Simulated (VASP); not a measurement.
# TmH2 (Fm-3m) in VASP: single point with PBE

Aim: the single point of TmH2 with PBE.

Everything below comes from runs of VASP 6.6.1. Logs are shortened: lines on timing, memory, paths and dates and some standing lists are left out, and cuts for length are marked.

## 1. The cell of the first run

It takes space group Fm-3m (No. 225, cubic). Conventional cell: a = 5.090 Å, b = 5.090 Å, c = 5.090 Å, α = 90.00°, β = 90.00°, γ = 90.00°. Tm (site symmetry m-3m) has 8 H at 2.20 Å within 2.9 Å. H (site symmetry -43m) has 4 Tm at 2.20 Å and 6 H at 2.54 Å within 2.9 Å.

## 2. Single point, PBE, non-collinear spin, typed start, spin-orbit coupling

Input file INCAR:

```
PREC = Accurate
ENCUT = 520
EDIFF = 1E-6
ISMEAR = -1
SIGMA = 0.05
LREAL = F
LASPH = T
NELM = 150
ALGO = Normal
ISIF = 2
LWAVE = F
LCHARG = F
LNONCOLLINEAR = T
MAGMOM = 0.808 0.808 0.808 0 0 0 0 0 0
LORBIT = 11
LSORBIT = T
GGA_COMPAT = F
LORBMOM = T
LMAXMIX = 6
GGA = PE
NBANDS = 38
```

Input file KPOINTS:

```
Automatic mesh
0
Gamma
  8 8 8
```

Input file POSCAR:

```
TmH2
1.0
    0.0000000000      2.5450000000      2.5450000000
    2.5450000000      0.0000000000      2.5450000000
    2.5450000000      2.5450000000      0.0000000000
Tm H
1 2
Direct
    0.0000000000      0.0000000000      0.0000000000
    0.2500000000      0.2500000000      0.2500000000
    0.7500000000      0.7500000000      0.7500000000
```

Potentials or basis: VASP PAW PBE potentials, release 64 (Tm, H).

Started as:

```console
cat potpaw_PBE.64/Tm/POTCAR potpaw_PBE.64/H/POTCAR > POTCAR
mpirun -np 1 vasp_ncl > vasp.out
```

OUTCAR:

```text
PREC = Accurate
   ENCUT = 520
   EDIFF = 1E-6
   ISMEAR = -1
   LREAL = F
   LASPH = T
   NELM = 150
   ISIF = 2
   LNONCOLLINEAR = T
   LORBIT = 11
   LSORBIT = T
   GGA = PE

 ion  position               nearest neighbor table
   1  0.000  0.000  0.000-   3 2.20   3 2.20   3 2.20   2 2.20   3 2.20   2 2.20   2 2.20   2 2.20

   2  0.250  0.250  0.250-   1 2.20   1 2.20   1 2.20   1 2.20
   3  0.750  0.750  0.750-   1 2.20   1 2.20   1 2.20   1 2.20

  LATTYP: Found a face centered cubic cell.
 ALAT       =     5.0900000000

  Lattice vectors:

 A1 = (   0.0000000000,   2.5450000000,   2.5450000000)
 A2 = (   2.5450000000,   0.0000000000,   2.5450000000)
 A3 = (   2.5450000000,   2.5450000000,   0.0000000000)

Analysis of symmetry for initial positions (statically):
=====================================================================
 Subroutine PRICEL returns:
 Original cell was already a primitive cell.

 Routine SETGRP: Setting up the symmetry group for a
 face centered cubic supercell.

 Subroutine GETGRP returns: Found 48 space group operations
 (whereof 48 operations were pure point group operations)
 out of a pool of 48 trial point group operations.

The static configuration has the point symmetry O_h .

Analysis of symmetry for dynamics (positions and initial velocities):
=====================================================================
 Subroutine PRICEL returns:
 Original cell was already a primitive cell.

 Routine SETGRP: Setting up the symmetry group for a
 face centered cubic supercell.

 Subroutine GETGRP returns: Found 48 space group operations
 (whereof 48 operations were pure point group operations)
 out of a pool of 48 trial point group operations.

The dynamic configuration has the point symmetry O_h .

Analysis of structural, dynamic, and magnetic symmetry:
=====================================================================
 Subroutine PRICEL returns:
 Original cell was already a primitive cell.

 Routine SETGRP: Setting up the symmetry group for a
 face centered cubic supercell.

 Subroutine GETGRP returns: Found  6 space group operations
 (whereof  6 operations were pure point group operations)
 out of a pool of 48 trial point group operations.

The overall configuration has the point symmetry S_6 .

 Subroutine INISYM returns: Found  6 space group operations
 (whereof  6 operations are pure point group operations),
 and found     1 'primitive' translations

----------------------------------------------------------------------------------------

                                     Primitive cell

  volume of cell :      32.9681

  direct lattice vectors                    reciprocal lattice vectors
     0.000000000  2.545000000  2.545000000    -0.196463654  0.196463654  0.196463654
     2.545000000  0.000000000  2.545000000     0.196463654 -0.196463654  0.196463654
     2.545000000  2.545000000  0.000000000     0.196463654  0.196463654 -0.196463654

  length of vectors
     3.599173516  3.599173516  3.599173516     0.340285031  0.340285031  0.340285031

  position of ions in fractional coordinates (direct lattice)
     0.000000000  0.000000000  0.000000000
     0.250000000  0.250000000  0.250000000
     0.750000000  0.750000000  0.750000000

  ion indices of the primitive-cell ions
   primitive index   ion index
                 1           1
                 2           2
                 3           3

----------------------------------------------------------------------------------------

 KPOINTS: Automatic mesh

Automatic generation of k-mesh.
 Grid dimensions read from file:
 generate k-points for:    8    8    8

 Generating k-lattice:
[... 99 lines left out ...]

 Free energy of the ion-electron system (eV)
  ---------------------------------------------------
  ext. energy  EPLUGINS =         0.00000000
  ---------------------------------------------------
  free energy    TOTEN  =       -13.81899660 eV

  energy without entropy =      -13.75978970  energy(sigma->0) =      -13.78939315

 E-fermi :   2.2577     XC(G=0): -10.6633

 val. band max:        2.2569081392   @ k =   0.3750   0.2500  -0.3750
 cond. band min:       2.2602499354   @ k =   0.5000   0.3750   0.5000
 fundamental gap:      0.0033417962
 Fermi energy:         2.2576526138

 k-point     1 :       0.0000    0.0000    0.0000
  band No.  band energies     occupation
      1     -48.1509      1.00000
      2     -47.6078      1.00000
      3     -24.7589      1.00000
      4     -24.5700      1.00000
      5     -19.3649      1.00000
      6     -19.2498      1.00000
[... 949 lines left out ...]
     36       9.4878      0.00000
     37       9.9948      0.00000

 [... further k-points ...]

 [bands above 37 left out]

------------------------ aborting loop because EDIFF is reached ----------------------------------------

  FORCE on cell =-STRESS in cart. coord.  units (eV):
  Direction    XX          YY          ZZ          XY          YZ          ZX
  --------------------------------------------------------------------------------------
  -------------------------------------------------------------------------------------
  Total        1.1399794      1.1399794      1.1399794      0.0130803      0.0130803      0.0130803
  in kB       55.4005696     55.4005696     55.4005696      0.6356762      0.6356762      0.6356762
  external PRESSURE =      55.4005696 kB  Pullay stress =       0.0000000 kB

 VOLUME and BASIS-vectors are now :
 -----------------------------------------------------------------------------
  energy-cutoff  :      520.00
  volume of cell :       32.97
      direct lattice vectors                 reciprocal lattice vectors
     0.000000000  2.545000000  2.545000000    -0.196463654  0.196463654  0.196463654
     2.545000000  0.000000000  2.545000000     0.196463654 -0.196463654  0.196463654
     2.545000000  2.545000000  0.000000000     0.196463654  0.196463654 -0.196463654

 POSITION                                       TOTAL-FORCE (eV/Angst)
 -----------------------------------------------------------------------------------
      0.00000      0.00000      0.00000         0.000000      0.000000      0.000000
      1.27250      1.27250      1.27250        -0.003631     -0.003631     -0.003631
      3.81750      3.81750      3.81750         0.003631      0.003631      0.003631
 -----------------------------------------------------------------------------------
    total drift:                               -0.000000     -0.000000      0.000000

  FREE ENERGIE OF THE ION-ELECTRON SYSTEM (eV)
  ---------------------------------------------------
  free  energy   TOTEN  =       -13.8189965956 eV

  energy  without entropy=      -13.7597896956  energy(sigma->0) =      -13.78939315

 orbital moment (x)

 # of ion     p       d       f       tot
 ------------------------------------------------
  1        -0.003   0.002   1.116   1.115
  2        -0.000   0.000   0.000  -0.000
  3        -0.000   0.000   0.000  -0.000
 ------------------------------------------------
           -0.003   0.002   1.116   1.115

 orbital moment (y)

 # of ion     p       d       f       tot
 ------------------------------------------------
  1        -0.003   0.002   1.116   1.115
  2        -0.000   0.000   0.000  -0.000
  3        -0.000   0.000   0.000  -0.000
 ------------------------------------------------
           -0.003   0.002   1.116   1.115

 orbital moment (z)

 # of ion     p       d       f       tot
 ------------------------------------------------
  1        -0.003   0.002   1.116   1.115
  2        -0.000   0.000   0.000  -0.000
  3        -0.000   0.000   0.000  -0.000
 ------------------------------------------------
           -0.003   0.002   1.116   1.115

 Spin-Orbit-Coupling matrix elements

 Ion:    1  E_soc:     -2.1430741
 l=   1
     0.0000000    -0.2355513    -0.2355513
    -0.2355513     0.0000000    -0.2355513
    -0.2355513    -0.2355513     0.0000000
 l=   2
     0.0000000    -0.0004993     0.0000000    -0.0004993    -0.0014375
    -0.0004993     0.0000000    -0.0010781    -0.0004993    -0.0003594
     0.0000000    -0.0010781     0.0000000    -0.0010781     0.0000000
    -0.0004993    -0.0004993    -0.0010781     0.0000000    -0.0003594
    -0.0014375    -0.0003594     0.0000000    -0.0003594     0.0000000
 l=   3
     0.0000000    -0.0247260     0.0000000     0.0000000     0.0000000    -0.0107619    -0.0511139
    -0.0247260     0.0000000    -0.0412135     0.0000000    -0.0412109    -0.0659395    -0.0247287
     0.0000000    -0.0412135     0.0000000    -0.0431261    -0.0026375     0.0001365     0.0000000
     0.0000000     0.0000000    -0.0431261     0.0000000    -0.0431244     0.0000000     0.0000000
[... 29 lines left out ...]
 l=   2
     0.0000000     0.0000000     0.0000000     0.0000000     0.0000000
     0.0000000     0.0000000     0.0000000     0.0000000     0.0000000
     0.0000000     0.0000000     0.0000000     0.0000000     0.0000000
     0.0000000     0.0000000     0.0000000     0.0000000     0.0000000
     0.0000000     0.0000000     0.0000000     0.0000000     0.0000000
 l=   3
     0.0000000     0.0000000     0.0000000     0.0000000     0.0000000     0.0000000     0.0000000
     0.0000000     0.0000000     0.0000000     0.0000000     0.0000000     0.0000000     0.0000000
     0.0000000     0.0000000     0.0000000     0.0000000     0.0000000     0.0000000     0.0000000
     0.0000000     0.0000000     0.0000000     0.0000000     0.0000000     0.0000000     0.0000000
     0.0000000     0.0000000     0.0000000     0.0000000     0.0000000     0.0000000     0.0000000
     0.0000000     0.0000000     0.0000000     0.0000000     0.0000000     0.0000000     0.0000000
     0.0000000     0.0000000     0.0000000     0.0000000     0.0000000     0.0000000     0.0000000

 total charge

# of ion       s       p       d       f       tot
--------------------------------------------------
    1        2.125   6.144   0.507  12.390  21.167
    2        0.570   0.007   0.000   0.000   0.577
    3        0.570   0.007   0.000   0.000   0.577
--------------------------------------------------
tot          3.266   6.157   0.507  12.390  22.321

 magnetization (x)

# of ion       s       p       d       f       tot
--------------------------------------------------
    1        0.000  -0.009  -0.001   0.723   0.714
    2        0.001  -0.000   0.000   0.000   0.001
    3        0.001  -0.000   0.000   0.000   0.001
--------------------------------------------------
tot          0.002  -0.009  -0.001   0.723   0.715

 magnetization (y)

# of ion       s       p       d       f       tot
--------------------------------------------------
    1        0.000  -0.009  -0.001   0.723   0.714
    2        0.001  -0.000   0.000   0.000   0.001
    3        0.001  -0.000   0.000   0.000   0.001
--------------------------------------------------
tot          0.002  -0.009  -0.001   0.723   0.715

 magnetization (z)

# of ion       s       p       d       f       tot
--------------------------------------------------
    1        0.000  -0.009  -0.001   0.723   0.714
    2        0.001  -0.000   0.000   0.000   0.001
    3        0.001  -0.000   0.000   0.000   0.001
--------------------------------------------------
tot          0.002  -0.009  -0.001   0.723   0.715
```

Wall time 11 min (1 thread of Intel Xeon Platinum 8559C (Emerald Rapids), shared host); peak memory 0.39 GiB.

Results:

```
Free energy                                           : -13.8190 eV
Pressure                                              : 5.5 GPa
Net moment                                            : 1.22 μB per cell
Valence electrons inside the program's atomic spheres : Tm 21.17; H 0.58
```

Stress tensor (GPa, compression positive):
```
5.54 0.06 0.06
0.06 5.54 0.06
0.06 0.06 5.54
```

Moments on the atoms (μB; x, y, z):
```
Tm  0.71 0.71 0.71
H   0.00 0.00 0.00
H   0.00 0.00 0.00
```

Caveat: the magnetic or orbital state may not be the lowest; the cell stands under pressure; semilocal functionals describe open f shells poorly, which spoils levels, moments and volumes. The state reached can hang on the start; a lower one may exist.
